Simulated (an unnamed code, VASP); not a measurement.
# Bi: VASP beside the unnamed code

```
Bi
1.0
     2.22034    1.25005    3.91815
    -2.32566    1.29551    3.96361
    -0.01329   -2.66417    3.98025
Bi
2
Direct
  0.23389 0.23389 0.23389
  0.76611 0.76611 0.76611
```

Change from the starting cell: equal xy, yz and zx shear strains of -2 %.

Alike in both runs: task single point; functional PBEsol; k mesh 10 × 10 × 10; occupations fermi-dirac, width 0.03 eV; no spin polarisation.

```csv
,VASP,unnamed code
version,VASP 6.6.1,unnamed code
potentials or method,"VASP PAW PBE potentials, release 64 (Bi_d), cutoff 520 eV","all-electron LAPW, scalar-relativistic"
```

```tsv
	VASP	unnamed code	unnamed code less VASP
pressure (GPa)	-0.7	-0.6	+0.08
traceless stress, the component that is largest in VASP (GPa)	0.90	0.90	+0.002
rms of the force components (eV/Å)	0.103	0.100	-0.0023
```

VASP's potentials were made for PBE, not for PBEsol. Atom by atom the forces differ by 0.003 eV/Å (rms over components). The unnamed code ran all-electron here, and VASP with PAW potentials.

Neither program's run includes spin-orbit coupling.

Run times:

|  | VASP | unnamed code |
| --- | --- | --- |
| wall time | not given | 227 s |
| run on | 1 core | 1 thread |
| processor | Intel Xeon 8259CL | Arm Neoverse V2 |
| launch command | `mpirun -np 1 vasp_std > vasp.out` | `dft run input.yaml --threads 1 --pin off --max-ram 3072MiB --backend cpu --events-out ev --progress --plain --runs-dir out` |

Each time is that of a single run on a shared host, so it is rough. A time includes anything else that the run computed. The unnamed code was a development build.
